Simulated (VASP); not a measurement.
Write the native input for VASP 6.6.1 that does the following.

| Item | Value |
| --- | --- |
| Task | single point |
| Functional | PBE |
| Potentials or basis | VASP PAW PBE potentials, release 64 (Sc_sv, Al) |
| Cutoff | 520 eV |
| k mesh | 6 × 6 × 4 |
| Occupations | gaussian, width 0.1 eV |
| Spin | no spin polarisation |
| Dipole correction | no |
| Further INCAR settings | ALGO = Normal; EDIFF = 1e-07; NBANDS = 20 |

The structure of Sc2Al lies in POSCAR:

```
Sc2Al
1.0
    1.9117025500     -2.7115626900      0.0000000000
    1.9117025500      2.7115626900      0.0000000000
    0.0000000000      0.0000000000      6.2205115800
Sc Al
2 1
Direct
    0.5000000000      0.5000000000      0.6945590200
    0.5000000000      0.5000000000      0.3054409800
    0.0000000000      0.0000000000      0.5000000000
```

These files were run (other wordings do the same):

INCAR

```
SYSTEM = Sc2Al
PREC     = Accurate       ! precision mode
ENCUT    = 520            ! plane-wave cutoff, eV
EDIFF    = 1E-7           ! SCF threshold, eV
ISMEAR   = 0              ! smearing method
SIGMA    = 0.1            ! smearing width, eV
LREAL    = .False.        ! projectors in reciprocal space
LASPH    = .True.         ! aspherical terms in the spheres
NELM     = 60             ! most SCF steps
ALGO     = Normal         ! electronic algorithm
ISIF     = 2              ! what is computed and relaxed
LWAVE    = .False.        ! write WAVECAR
LCHARG   = .True.         ! write CHGCAR
GGA      = PE             ! functional
LELF     = .True.         ! ELF
LVHAR    = .True.       
NBANDS   = 20             ! bands
```

KPOINTS

```
Automatic mesh
0
Gamma
  6 6 4
  0 0 0
```

Potentials or basis: VASP PAW PBE potentials, release 64 (Sc_sv, Al).

Launch:

```console
$ cat potpaw_PBE.64/Sc_sv/POTCAR potpaw_PBE.64/Al/POTCAR > POTCAR
$ mpirun -np 1 vasp_std > vasp.out
```

Results of the run:

```yaml
Pressure: 33.9 GPa
Largest_force: 6.991 eV/Å
```

Caveat: forces of over 1 eV/Å act on the atoms, so gaps and moduli don't describe the material at rest.

Run time: 54 s on 1 thread of AMD EPYC 7R43 64-Core Processor (Zen 3), on a shared host, peak memory 0.16 GiB.
